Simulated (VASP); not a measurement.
Wanted: the native input for a VASP 6.6.1 run.

| Property | Result |
| --- | --- |
| Task | single point |
| Functional | PBE |
| Potentials or basis | VASP PAW PBE potentials, release 64 (Al, Ru_pv) |
| Cutoff | 520 eV |
| k mesh | 3 × 3 × 6 |
| Occupations | gaussian, width 0.1 eV |
| Spin | no spin polarisation |
| Dipole correction | no |
| Further INCAR settings | ALGO = Normal; EDIFF = 1e-06; NBANDS = 48 |

The structure of Al3Ru2 lies in POSCAR:

```
Al3Ru2
1.0
    6.4537286613     -0.0000000026      0.0000000000
   -3.2268643284      5.5890929711      0.0000000000
    0.0000000000      0.0000000000      4.4564055536
Al Ru
6 4
Direct
    0.4108317292      0.0860474870      0.2500000000
    0.3247842422      0.4108317292      0.7500000000
    0.9139525130      0.3247842422      0.2500000000
    0.5891682708      0.9139525130      0.7500000000
    0.6752157578      0.5891682708      0.2500000000
    0.0860474870      0.6752157578      0.7500000000
    0.0000000000      0.0000000000      0.0000000000
    0.0000000000      0.0000000000      0.5000000000
    0.3333333333      0.6666666667      0.2500000000
    0.6666666667      0.3333333333      0.7500000000
```

The cell was built from a structure type or drawn by symmetry, and may not be a known phase.

One way to write it, as run:

INCAR

```
SYSTEM = Al3Ru2
ALGO     = Normal         ! electronic algorithm
EDIFF    = 1E-6           ! SCF threshold, eV
ENCUT    = 520            ! plane-wave cutoff, eV
GGA      = PE             ! functional
ISIF     = 2              ! what is computed and relaxed
ISMEAR   = 0              ! smearing method
LASPH    = .True.         ! aspherical terms in the spheres
LCHARG   = .False.        ! write CHGCAR
LREAL    = .False.        ! projectors in reciprocal space
LWAVE    = .False.        ! write WAVECAR
NBANDS   = 48             ! bands
NELM     = 80             ! most SCF steps
PREC     = Accurate       ! precision mode
SIGMA    = 0.1            ! smearing width, eV
```

KPOINTS

```
k-points
0
Gamma
  3 3 6
  0 0 0
```

Potentials or basis: VASP PAW PBE potentials, release 64 (Al, Ru_pv).

Launch:

```bash
$ cat potpaw_PBE.64/Al/POTCAR potpaw_PBE.64/Ru_pv/POTCAR > POTCAR
$ mpirun -np 1 vasp_std > vasp.out
```

Results of the run:

- Pressure: -0.1 GPa
- Largest force: 0.007 eV/Å
- Band gap on the k mesh: zero (bands 37 and 38 overlap by 1.59 eV)

Caveat: the k points lie up to 0.37 Å⁻¹ apart, too coarse for converged energies and pressures of a metal.

It took 44 s on 1 thread of Intel(R) Xeon(R) 6975P-C (Granite Rapids) (shared host), peak memory 0.29 GiB.
